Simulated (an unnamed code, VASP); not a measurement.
## CaF2 in VASP and in the unnamed code

```
Ca F
1.0
     0.00000    2.66277    2.66277
     2.66277    0.00000    2.66277
     2.66277    2.66277    0.00000
Ca F
1 2
Direct
  0.00000 0.00000 0.00000
  0.25000 0.25000 0.25000
  0.75000 0.75000 0.75000
```

Alike in both runs: functional LDA; k mesh 6 × 6 × 6; occupations gaussian, width 0.02 eV; no spin polarisation.

The unnamed code relaxed the structure, and its values are those at the end. VASP's run is a single point on that final structure, the one shown.

|  | VASP | unnamed code |
| --- | --- | --- |
| version | VASP 6.6.1 | unnamed code |
| potentials or method | VASP PAW LDA potentials, release 64 (Ca_sv, F), cutoff 600 eV | scalar-relativistic, plane waves, PAW |
| valence electrons in the cell | 24 | 24 |

The unnamed code gave:

- gap on the k mesh at the Fermi level (eV): 7.38
- least direct gap on the mesh (eV): 7.65
- pressure (GPa): 0.0

Q: Which values does VASP return?

A: gap on the k mesh at the Fermi level (eV): 7.36; least direct gap on the mesh (eV): 7.63; pressure (GPa): 0.5.

LDA's correlation is that of Perdew and Zunger in VASP and of Perdew and Wang (1992) in the unnamed code.

Run times:

- unnamed code: 1.6 s of wall time on 4 threads of an AMD EPYC 7R43 (Zen 3), started by `dft run input.yaml --threads 4 --pin off --max-ram 10240MiB --backend cpu --events-out ev --progress --plain --runs-dir out`.

Each time is that of a single run on a host shared with other jobs, which can slow it. The unnamed code's time covers its whole relaxation, of 7 steps. The unnamed code was a development build.
